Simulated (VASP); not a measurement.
Input of a VASP 6.6.1 run:

File INCAR:

```
SYSTEM = AlFe
ALGO = Normal ; EDIFF = 1E-6
ENCUT = 600 ; GGA = PE
GGA_COMPAT = .False. ; ISIF = 2
ISMEAR = -1 ; ISPIN = 2
LASPH = .True. ; LCHARG = .True.
LELF = .True. ; LMAXMIX = 4
LORBIT = 11 ; LREAL = .False.
LVHAR = .True. ; LWAVE = .False.
MAGMOM = 0 0 ; NBANDS = 16
NELM = 200 ; NUPDOWN = 0.0
PREC = Accurate ; SIGMA = 0.15
```

File KPOINTS:

```
k-points
0
Gamma
  10 10 10
  0 0 0
```

Contents of POSCAR:

```
AlFe
1.0
    2.9100000000      0.0000000000      0.0000000000
    0.0000000000      2.9100000000      0.0000000000
    0.0000000000      0.0000000000      2.9100000000
Al Fe
1 1
Direct
    0.0000000000      0.0000000000      0.0000000000
    0.5000000000      0.5000000000      0.5000000000
```

Potentials or basis: VASP PAW PBE potentials, release 64 (Al, Fe).

Run with:

```sh
$ cat potpaw_PBE.64/Al/POTCAR potpaw_PBE.64/Fe/POTCAR > POTCAR
$ mpirun -np 1 vasp_std > vasp.out
```

(1) What does it give for the pressure?

## Answers

(1) -6.3 GPa.

Caveat: the cell stands under tension; the total moment is fixed, so each spin has its own Fermi level.

Timing: the PBE single point behind this (2 atoms in its input) needed 27 s of wall time on one MPI rank of Intel Xeon (Emerald Rapids). The host was shared with other jobs, which can slow a run.
